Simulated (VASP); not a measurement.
# CsCl (Pm-3m) in VASP: G0W0 quasiparticle levels with PBE

Aim: the G0W0 quasiparticle levels of CsCl with PBE.

Everything below comes from runs of VASP 6.6.1. Logs are shortened: lines on timing, memory, paths and dates and some standing lists are left out, and cuts for length are marked.

**1. The cell of the first run**

Symmetry: Pm-3m, No. 221, cubic system. The conventional cell has a = 4.141 Å, b = 4.141 Å, c = 4.141 Å, α = 90.00°, β = 90.00°, γ = 90.00°. Within 4.7 Å of Cs (site symmetry m-3m) lie 8 Cl at 3.59 Å and 6 Cs at 4.14 Å. Within 4.7 Å of Cl (site symmetry m-3m) lie 8 Cs at 3.59 Å and 6 Cl at 4.14 Å.

**2. G0W0 quasiparticle levels, PBE**

File POSCAR:

```
CsCl
1.0
    4.1406758780      0.0000000000      0.0000000000
    0.0000000000      4.1406758780      0.0000000000
    0.0000000000      0.0000000000      4.1406758780
Cs Cl
1 1
Direct
    0.0000000000      0.0000000000      0.0000000000
    0.5000000000      0.5000000000      0.5000000000
```

File INCAR.step1:

```
SYSTEM = CsCl
ALGO = Normal
EDIFF = 1E-8
ENCUT = 500
GGA = PE
ISMEAR = 0
LASPH = .True.
LCHARG = .False.
LREAL = .False.
LWAVE = .True.
NELM = 60
PREC = Accurate
SIGMA = 0.01
```

File INCAR.step2:

```
SYSTEM = CsCl
ALGO = Exact
EDIFF = 1E-8
ENCUT = 500
GGA = PE
ISMEAR = 0
ISTART = 1
LASPH = .True.
LCHARG = .False.
LOPTICS = .True.
LREAL = .False.
LWAVE = .True.
NBANDS = 102
NELM = 1
PREC = Accurate
SIGMA = 0.01
```

File INCAR.step3:

```
SYSTEM = CsCl
ALGO = EVGW0
EDIFF = 1E-8
ENCUT = 500
ENCUTGW = 150.0
GGA = PE
ISMEAR = 0
ISTART = 1
LASPH = .True.
LCHARG = .False.
LREAL = .False.
LWAVE = .False.
NBANDS = 102
NBANDSGW = 16
NELMGW = 1
NOMEGA = 48
PREC = Accurate
PRECFOCK = Fast
SIGMA = 0.01
```

File KPOINTS:

```
k-points
0
Gamma
  4 4 4
  0 0 0
```

Potentials or basis: VASP PAW PBE potentials, release 64 (Cs_sv_GW, Cl_GW).

Started as:

```bash
> cat potpaw_PBE.64/Cs_sv_GW/POTCAR potpaw_PBE.64/Cl_GW/POTCAR > POTCAR
> cp INCAR.step1 INCAR
> mpirun -np 1 vasp_std > vasp.out
> cp INCAR.step2 INCAR
> mpirun -np 1 vasp_std > vasp.out
> cp INCAR.step3 INCAR
> mpirun -np 1 vasp_std > vasp.out
```

OUTCAR:

```text
SYSTEM = CsCl
   EDIFF = 1E-8
   ENCUT = 500
   ENCUTGW = 150.0
   GGA = PE
   ISMEAR = 0
   ISTART = 1
   LASPH = .True.
   LREAL = .False.
   NELMGW = 1
   PREC = Accurate
   PRECFOCK = Fast

 ion  position               nearest neighbor table
   1  0.000  0.000  0.000-
   2  0.500  0.500  0.500-

  LATTYP: Found a simple cubic cell.
 ALAT       =     4.1406758780

  Lattice vectors:

 A1 = (   4.1406758780,   0.0000000000,   0.0000000000)
 A2 = (   0.0000000000,   4.1406758780,   0.0000000000)
 A3 = (   0.0000000000,   0.0000000000,   4.1406758780)

Analysis of symmetry for initial positions (statically):
=====================================================================
 Subroutine PRICEL returns:
 Original cell was already a primitive cell.

 Routine SETGRP: Setting up the symmetry group for a
 simple cubic supercell.

 Subroutine GETGRP returns: Found 48 space group operations
 (whereof 48 operations were pure point group operations)
 out of a pool of 48 trial point group operations.

The static configuration has the point symmetry O_h .

Analysis of symmetry for dynamics (positions and initial velocities):
=====================================================================
 Subroutine PRICEL returns:
 Original cell was already a primitive cell.

 Routine SETGRP: Setting up the symmetry group for a
 simple cubic supercell.

 Subroutine GETGRP returns: Found 48 space group operations
 (whereof 48 operations were pure point group operations)
 out of a pool of 48 trial point group operations.

The dynamic configuration has the point symmetry O_h .

 Subroutine INISYM returns: Found 48 space group operations
 (whereof 48 operations are pure point group operations),
 and found     1 'primitive' translations

----------------------------------------------------------------------------------------

                                     Primitive cell

  volume of cell :      70.9927

  direct lattice vectors                    reciprocal lattice vectors
     4.140675878  0.000000000  0.000000000     0.241506466  0.000000000  0.000000000
     0.000000000  4.140675878  0.000000000     0.000000000  0.241506466  0.000000000
     0.000000000  0.000000000  4.140675878     0.000000000  0.000000000  0.241506466

  length of vectors
     4.140675878  4.140675878  4.140675878     0.241506466  0.241506466  0.241506466

  position of ions in fractional coordinates (direct lattice)
     0.000000000  0.000000000  0.000000000
     0.500000000  0.500000000  0.500000000

  ion indices of the primitive-cell ions
   primitive index   ion index
                 1           1
                 2           2

----------------------------------------------------------------------------------------

 KPOINTS: k-points

Automatic generation of k-mesh.
 Grid dimensions read from file:
 generate k-points for:    4    4    4

 Generating k-lattice:

  Cartesian coordinates                     Fractional coordinates (reciprocal lattice)
     0.060376617  0.000000000  0.000000000     0.250000000  0.000000000  0.000000000
     0.000000000  0.060376617  0.000000000     0.000000000  0.250000000  0.000000000
     0.000000000  0.000000000  0.060376617     0.000000000  0.000000000  0.250000000

  Length of vectors
     0.060376617  0.060376617  0.060376617

  Shift w.r.t. Gamma in fractional coordinates (k-lattice)
     0.000000000  0.000000000  0.000000000

 Subroutine IBZKPT returns following result:
 ===========================================

 Found     10 irreducible k-points:

 Following reciprocal coordinates:
            Coordinates               Weight
  0.000000  0.000000  0.000000      1.000000
  0.250000  0.000000  0.000000      6.000000
  0.500000  0.000000  0.000000      3.000000
  0.250000  0.250000  0.000000     12.000000
  0.500000  0.250000  0.000000     12.000000
  0.500000  0.500000  0.000000      3.000000
  0.250000  0.250000  0.250000      8.000000
  0.500000  0.250000  0.250000     12.000000
  0.500000  0.500000  0.250000      6.000000
  0.500000  0.500000  0.500000      1.000000
   k-points           NKPTS =     10   k-points in BZ     NKDIM =     64   number of bands    NBANDS=    102
   number of dos      NEDOS =    301   number of ions     NIONS =      2
   total plane-waves  NPLWV =  27000
   dimension x,y,z NGX =    30 NGY =   30 NGZ =   30
   dimension x,y,z NGXF=    60 NGYF=   60 NGZF=   60
   ions per type =               1   1
   NGX,Y,Z   is equivalent  to a cutoff of  12.04, 12.04, 12.04 a.u.
   NGXF,Y,Z  is equivalent  to a cutoff of  24.09, 24.09, 24.09 a.u.
 SYSTEM =  CsCl
   PREC   = accura    normal or accurate (medium, high low for compatibility)
   ISTART =      1    job   : 0-new  1-cont  2-samecut
   ICHARG =      0    charge: 1-file 2-atom 10-const
   ISPIN  =      1    spin polarized calculation?
   LNONCOLLINEAR =      F non collinear calculations
   LSORBIT =      F    spin-orbit coupling
   LASPH  =      T    aspherical Exc in radial PAW
   ENCUT  =  500.0 eV  36.75 Ry    6.06 a.u.   7.55  7.55  7.55*2*pi/ulx,y,z
   NELM   =     60;   NELMIN=  2; NELMDL=  0     # of ELM steps
   EDIFF  = 0.1E-07   stopping-criterion for ELM
   LREAL  =      F    real-space projection
   EDIFFG = 0.1E-06   stopping-criterion for IOM
   NSW    =      0    number of steps for IOM
   IBRION =     -1    ionic relax: 0-MD 1-quasi-New 2-CG
   NFREE  =      0    steps in history (QN), initial steepest desc. (CG)
   ISIF   =      0    stress and relaxation
   ISYM   =      3    0-nonsym 1-usesym 2-fastsym
   POTIM  = 0.5000    time-step for ionic-motion
   TEBEG  =    0.0;   TEEND  =   0.0 temperature during run
   PSTRESS=    0.0 pullay stress
   NELECT =      16.0000    total number of electrons
   NUPDOWN=      -1.0000    fix difference up-down
   EMIN   =  10.00;   EMAX   =-10.00  energy-range for DOS
   EFERMI =   0.00;   METHOD = LEGACY
   ISMEAR =     0;   SIGMA  =   0.01  broadening in eV -4-tet -1-fermi 0-gaus
   EFERMI_NEDOS =   21; number of points for ismear=-14 and -15
   IALGO  =     38    algorithm
   IMIX   =      4    mixing-type and parameters
     AMIX     =   0.40;   BMIX     =  1.00
     AMIX_MAG =   1.60;   BMIX_MAG =  1.00
  volume/ion in A,a.u.               =      35.50       239.54
  Fermi-wavevector in a.u.,A,eV,Ry     =   0.996270  1.882677 13.504508  0.992553
  Thomas-Fermi vector in A             =   2.128347
   LORBIT       =      0    0 simple, 1 ext, 2 COOP (PROOUT), +10 PAW based schemes
   GGA     = PE    functional components
   LHFCALC =     T    Hartree Fock is set to
   PRECFOCK=fast      Normal, Fast or Accurate (Low or Medium for compatibility)
   ENCUT4O =  -1.0   cutoff for four orbital integrals eV
   NKREDX  =     1    reduce k-point grid by
   NKREDY  =     1    reduce k-point grid by
   NKREDZ  =     1    reduce k-point grid by
   AEXX    =    1.0000 exact exchange contribution
   HFSCREEN=    0.0000 screening length (either q_TF or 0.3 A-1)
   HFSCREENC=   0.0000 screening length for correlation (either q_TF or 0.3 A-1)
   ENCUTFOCK=  -1.0 apply spherical cutoff to Coloumb kernel
   IVDW    =     0    specifies the selected vdW correction
   LEPSILON=     F    determine dielectric tensor
   LRPA    =     F    only Hartree local field effects (RPA)
   LRPAFORCE           =     F    calculate RPA forces
   ENCUTGW             = 150.0    cutoff for response function in eV
   ENCUTGWSOFT         = 120.0    soft cutoff for Coulomb kernel in GW response function in eV
   ENCUTLF             =  -1.0    cutoff for local field effects
   NELMGW              =     1    number of iterations in solving QP/BSE equation
   NELMHF              =     1    number of iterations in the inner HF iteration
   NKREDLFX            =     1    NKREDLFY  =   1   NKREDLFZ  =   1
 non-spin polarized calculation
 Gauss-broadening in eV      SIGMA  =   0.01
  energy-cutoff  :      500.00
  volume of cell :       70.99
 maximum number of plane-waves:      1856
  NGX = 18; NGY = 18; NGZ = 18
   NGX = 15   NGY = 15   NGZ = 15
 maximum number of plane-waves:       305
 NGX is ok and might be reduce to    18

 QP shifts <psi_nk| G(iteration)W_0 |psi_nk>: iteration 1
 for sc-GW calculations column KS-energies equals QP-energies in previous step
 and V_xc(KS)=  KS-energies - (<T + V_ion + V_H > + <T+V_H+V_ion>^1  + <V_x>^1)

 k-point   1 :       0.0000    0.0000    0.0000
  band No.  KS-energies  QP-energies   sigma(KS)   V_xc(KS)     V^pw_x(r,r')   Z            occupation Imag(sigma)

      1     -18.9799     -19.8392     -15.5257     -14.2594     -22.7707       0.6786       2.0000       1.2582
      2     -11.7630     -12.6931     -16.6748     -15.2151     -24.3289       0.6372       2.0000       1.0337
      3      -5.4798      -7.3569     -15.3499     -13.0328     -17.5612       0.8101       2.0000       0.0881
      4      -5.4798      -7.3569     -15.3499     -13.0328     -17.5612       0.8101       2.0000       0.0881
      5      -5.4798      -7.3569     -15.3499     -13.0328     -17.5612       0.8101       2.0000       0.0881
      6       0.3973      -1.0739     -16.0415     -14.1607     -18.4804       0.7822       2.0000       0.0861
[... 8 lines left out ...]
     15      13.4837      14.9021      -7.3082      -9.0358      -3.7089       0.8211       0.0000      -0.1397
     16      13.4837      14.9021      -7.3082      -9.0358      -3.7089       0.8211       0.0000      -0.1397

 k-point   2 :       0.2500    0.0000    0.0000
  band No.  KS-energies  QP-energies   sigma(KS)   V_xc(KS)     V^pw_x(r,r')   Z            occupation Imag(sigma)

      1     -18.9413     -19.8014     -15.5640     -14.2986     -22.7848       0.6796       2.0000       1.2329
      2     -11.7815     -12.7142     -16.6312     -15.1619     -24.2783       0.6348       2.0000       1.0268
      3      -5.7571      -7.6547     -15.1714     -12.8199     -17.4131       0.8070       2.0000       0.0922
      4      -5.4135      -7.2816     -15.4009     -13.1014     -17.5827       0.8124       2.0000       0.0844
      5      -5.4135      -7.2816     -15.4009     -13.1014     -17.5827       0.8124       2.0000       0.0844
      6      -0.2335      -1.8003     -15.1292     -13.1212     -17.5523       0.7803       2.0000       0.0927
[... 8 lines left out ...]
     15      10.9008      12.0930      -6.4354      -7.8682      -2.8956       0.8320       0.0000      -0.0969
     16      13.0990      14.7155      -7.4092      -9.3977      -3.4684       0.8129       0.0000      -0.1364

 k-point   3 :       0.5000    0.0000    0.0000
  band No.  KS-energies  QP-energies   sigma(KS)   V_xc(KS)     V^pw_x(r,r')   Z            occupation Imag(sigma)

      1     -18.9020     -19.7641     -15.6040     -14.3394     -22.7996       0.6817       2.0000       1.2089
      2     -11.8038     -12.7397     -16.5779     -15.0969     -24.2155       0.6319       2.0000       1.0197
      3      -5.9976      -7.9159     -15.0663     -12.6889     -17.3488       0.8069       2.0000       0.0956
      4      -5.3443      -7.2062     -15.4563     -13.1762     -17.6065       0.8166       2.0000       0.0802
      5      -5.3443      -7.2062     -15.4563     -13.1762     -17.6065       0.8166       2.0000       0.0802
      6      -0.7383      -2.3853     -14.6186     -12.4939     -17.1071       0.7752       2.0000       0.1019
[... 114 lines left out ...]
      1     -18.8044     -19.6675     -15.6947     -14.4350     -22.8424       0.6851       2.0000       1.1694
      2     -11.6400     -12.5788     -16.8230     -15.3653     -24.4489       0.6440       2.0000       1.0048
      3      -6.1150      -8.0823     -14.8715     -12.4203     -17.1792       0.8026       2.0000       0.1028
      4      -6.1150      -8.0823     -14.8715     -12.4203     -17.1792       0.8026       2.0000       0.1028
      5      -5.6477      -7.5545     -15.2169     -12.8723     -17.4004       0.8132       2.0000       0.0847
      6      -0.3437      -1.9379     -15.1773     -13.1293     -17.6499       0.7784       2.0000       0.0948
[... 8 lines left out ...]
     15      12.7032      14.7040      -8.2742     -10.7533      -4.6345       0.8071       0.0000      -0.1377
     16      13.2217      15.0290      -8.0072     -10.2362      -4.3028       0.8108       0.0000      -0.1398

 k-point  10 :       0.5000    0.5000    0.5000
  band No.  KS-energies  QP-energies   sigma(KS)   V_xc(KS)     V^pw_x(r,r')   Z            occupation Imag(sigma)

      1     -18.7728     -19.6380     -15.7247     -14.4658     -22.8564       0.6872       2.0000       1.1565
      2     -11.6013     -12.5389     -16.8746     -15.4198     -24.4871       0.6444       2.0000       0.9952
      3      -5.9964      -7.9509     -14.9743     -12.5571     -17.2094       0.8086       2.0000       0.0902
      4      -5.9964      -7.9509     -14.9743     -12.5571     -17.2094       0.8086       2.0000       0.0902
      5      -5.9964      -7.9509     -14.9743     -12.5571     -17.2094       0.8086       2.0000       0.0902
      6      -0.6601      -2.3087     -14.7462     -12.6186     -17.2626       0.7749       2.0000       0.1013
[... 8 lines left out ...]
     15      12.8191      14.8519      -8.3511     -10.8754      -4.7000       0.8053       0.0000      -0.1411
     16      12.8191      14.8519      -8.3511     -10.8754      -4.7000       0.8053       0.0000      -0.1411
```

It took 3.4 min on 1 thread of Intel Xeon 6975P-C (Granite Rapids), shared host; peak memory 1 GiB.

What came out:

```
Quasiparticle gap                                   : 7.49 eV
Least direct quasiparticle gap                      : 7.49 eV
Band gap of the starting levels on the mesh         : 5.21 eV
Least direct gap of the starting levels on the mesh : 5.21 eV
```

Caveat: the k points lie up to 0.38 Å⁻¹ apart; bands, screening cutoff and mesh are small and nothing is extrapolated, so the quasiparticle values aren't converged; spin-orbit coupling is left out, which moves the levels of the heavy elements.
